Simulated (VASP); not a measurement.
A run of VASP 6.6.1:

Contents of INCAR:

```
PREC = Accurate
ENCUT = 400
EDIFF = 1E-6
ISMEAR = 0
SIGMA = 0.04
LREAL = False
LASPH = True
NELM = 120
ALGO = Normal
ISIF = 2
LWAVE = False
LCHARG = True
LDIPOL = True
IDIPOL = 3
DIPOL = 0.5 0.5 0.616
GGA = PS
IVDW = 13
LELF = True
LVHAR = True
LVACPOTAV = True
NBANDS = 49
GGA_COMPAT = False
NELMDL = -8
```

KPOINTS

```
Automatic mesh
0
Gamma
  9 9 1
```

File POSCAR:

```
MoS2
1.0
    0.0000000284      5.4129525108      0.0000000000
   -4.6877543980     -2.7064762308      0.0000000000
    0.0000000000      0.0000000000     32.6639266095
S Mo
6 3
Direct
    0.8333333333      0.1666666667      0.5676221107
    0.5000000000      0.5000000000      0.5676191563
    0.1666666667      0.8333333333      0.5680825383
    0.8333333333      0.1666666667      0.6637744839
    0.5000000000      0.5000000000      0.6637718140
    0.1666666667      0.8333333333      0.6637773616
    0.1666676696      0.4998883648      0.6159297836
    0.8332206952      0.8333323304      0.6159297836
    0.5001116352      0.1667793048      0.6159297836
```

Potentials or basis: VASP PAW PBE potentials, release 64 (S, Mo_sv).

Command:

```bash
$ cat potpaw_PBE.64/S/POTCAR potpaw_PBE.64/Mo_sv/POTCAR > POTCAR
$ mpirun -np 1 vasp_std > vasp.out
```

Hardware: 1 thread of Intel Xeon 8259CL, on a shared host.

Question: Estimate the wall time of this run.

Answer: Run time: 12 min on 1 thread of Intel Xeon 8259CL (shared host), peak memory 0.7 GiB. Counts: scf iterations 28, k points 12.
